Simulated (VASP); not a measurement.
A run of VASP 6.6.1 is set up as follows.

Contents of INCAR:

```
SYSTEM = Si3N4
PREC = Accurate
ENCUT = 600
EDIFF = 1E-6
ISMEAR = 0
SIGMA = 0.01
LREAL = .FALSE.
LASPH = .TRUE.
NELM = 120
ALGO = Normal
ISIF = 2
LWAVE = .FALSE.
LCHARG = .FALSE.
GGA = PE
NBANDS = 45
GGA_COMPAT = .FALSE.
```

KPOINTS

```
regular mesh
0
G
  2 2 6
  0 0 0
```

Contents of POSCAR:

```
Si3N4
1.0
    7.6044000000      0.0000000000      0.0000000000
   -3.8022000000      6.5856035805      0.0000000000
    0.0000000000      0.0000000000      2.9063000000
Si N
6 8
Direct
    0.7684800000      0.1745600000      0.2500000000
    0.1745600000      0.4060800000      0.7500000000
    0.2315200000      0.8254400000      0.7500000000
    0.4060800000      0.2315200000      0.2500000000
    0.5939200000      0.7684800000      0.7500000000
    0.8254400000      0.5939200000      0.2500000000
    0.0305000000      0.3302400000      0.2500000000
    0.2997400000      0.9695000000      0.2500000000
    0.3302400000      0.2997400000      0.7500000000
    0.6697600000      0.7002600000      0.2500000000
    0.7002600000      0.0305000000      0.7500000000
    0.9695000000      0.6697600000      0.7500000000
    0.6666666667      0.3333333333      0.2500000000
    0.3333333333      0.6666666667      0.7500000000
```

Potentials or basis: VASP PAW PBE potentials, release 64 (Si, N).

Launch:

```console
$ cat potpaw_PBE.64/Si/POTCAR potpaw_PBE.64/N/POTCAR > POTCAR
$ mpirun -np 1 vasp_std > vasp.out
```

(1) Predict the largest force.

(2) What does it give for the band gap on the k mesh?

(3) Estimate the pressure.

Results:

(1) 0.044 eV/Å.

(2) 4.31 eV (least direct gap 4.51 eV).

(3) 5.2 GPa.

Caveat: the k points lie up to 0.48 Å⁻¹ apart.

Cost: the PBE single point behind this (14 atoms in its input) took 68 s of wall time on one MPI rank of AMD EPYC 7R13 (Zen 3). The host was shared with other jobs.
